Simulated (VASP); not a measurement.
Write the native input for VASP 6.6.1 that does the following.

| Property | Result |
| --- | --- |
| Task | single point |
| Functional | r2SCAN |
| Potentials or basis | VASP PAW PBE potentials, release 64 (Si, O) |
| Cutoff | 520 eV |
| k mesh | 4 × 2 × 2 |
| Occupations | fermi-dirac, width 0.112 eV |
| Spin | no spin polarisation |
| Dipole correction | no |
| Further INCAR settings | LREAL = Auto; ALGO = Normal; EDIFF = 1e-06; NBANDS = 82 |

Crystal: SiO2 (Stishovite).

```
CELL_PARAMETERS angstrom
4.18519 0.00000 0.00000
0.00000 8.37038 0.00000
0.00000 0.00000 5.33768
ATOMIC_POSITIONS crystal
Si 0.98856 0.99855 0.97324
Si 0.50473 0.25156 0.24615
Si 0.99376 0.99922 0.48103
Si 0.50433 0.24882 0.75756
Si 0.02925 0.49393 0.01916
Si 0.49333 0.74693 0.25484
Si 0.98325 0.49293 0.50762
Si 0.51255 0.74376 0.75372
O 0.32879 0.16137 0.99691
O 0.18578 0.38769 0.24334
O 0.71499 0.35162 0.99366
O 0.81014 0.11535 0.24346
O 0.28439 0.15168 0.51983
O 0.19341 0.40700 0.74597
O 0.66939 0.35216 0.49477
O 0.81346 0.10742 0.75546
O 0.29276 0.64456 0.98925
O 0.22117 0.92079 0.24251
O 0.69755 0.84763 0.00644
O 0.80281 0.60463 0.24825
O 0.31732 0.63696 0.50740
O 0.16843 0.89136 0.73797
O 0.68523 0.85858 0.50586
O 0.79724 0.60384 0.78062
```

These files were run (other wordings do the same):

POSCAR

```
SiO2
1.0
    4.1851894793      0.0000000000      0.0000000000
    0.0000000000      8.3703789585      0.0000000000
    0.0000000000      0.0000000000      5.3376791313
Si O
8 16
Direct
   -0.0114396254     -0.0014535782     -0.0267616311
    0.5047310308      0.2515607729      0.2461537997
   -0.0062448785     -0.0007769063      0.4810259172
    0.5043303321      0.2488219482      0.7575640837
    0.0292486160      0.4939270994      0.0191585139
    0.4933255735      0.7469323708      0.2548431568
   -0.0167459563      0.4929318040      0.5076155635
    0.5125493148      0.7437585599      0.7537245872
    0.3287879812      0.1613717858     -0.0030854234
    0.1857837032      0.3876885403      0.2433407794
    0.7149855496      0.3516155021     -0.0063387100
    0.8101389475      0.1153461516      0.2434591829
    0.2843907082      0.1516784373      0.5198324837
    0.1934086865      0.4070042727      0.7459719669
    0.6693928707      0.3521552626      0.4947700930
    0.8134601831      0.1074248854      0.7554575501
    0.2927616554      0.6445635289     -0.0107496158
    0.2211749324      0.9207925995      0.2425130788
    0.6975531250      0.8476342631      0.0064426878
    0.8028057073      0.6046340345      0.2482483430
    0.3173225505      0.6369632757      0.5074025496
    0.1684334732      0.8913579704      0.7379707366
    0.6852349252      0.8585821545      0.5058629291
    0.7972413236      0.6038409999      0.7806203591
```

INCAR.step1

```
PREC = Accurate ; ENCUT = 520
ISMEAR = -1 ; SIGMA = 0.112
LREAL = Auto ; LASPH = True
NELM = 60 ; NBANDS = 82
GGA = PE ; ALGO = Normal
EDIFF = 1E-4 ; LWAVE = True
LCHARG = False
```

INCAR.step2

```
PREC = Accurate ; ENCUT = 520
EDIFF = 1E-6 ; ISMEAR = -1
SIGMA = 0.112 ; LREAL = Auto
LASPH = True ; NELM = 60
ALGO = Normal ; ISIF = 2
LWAVE = False ; LCHARG = True
METAGGA = R2SCAN ; LMIXTAU = True
LELF = True ; LVHAR = True
NBANDS = 82 ; ISTART = 1
```

KPOINTS

```
regular mesh
0
Gamma
  4 2 2
```

Potentials or basis: VASP PAW PBE potentials, release 64 (Si, O).

Command:

```bash
$ cat potpaw_PBE.64/Si/POTCAR potpaw_PBE.64/O/POTCAR > POTCAR
$ cp INCAR.step1 INCAR
$ mpirun -np 1 vasp_std > vasp.out
$ cp INCAR.step2 INCAR
$ mpirun -np 1 vasp_std > vasp.out
```

Results of the run:

```json
{"Pressure": "2.6 GPa", "Largest force": "5.186 eV/Å", "Band gap on the k mesh": "5.89 eV, direct"}
```

Caveat: the k points lie up to 0.59 Å⁻¹ apart; the PAW data sets were made with another functional, which shifts forces and pressure a little.

Run time: 6.2 min on 1 thread of Intel(R) Xeon(R) Platinum 8488C (Sapphire Rapids), with other jobs on the host, peak memory 0.34 GiB.
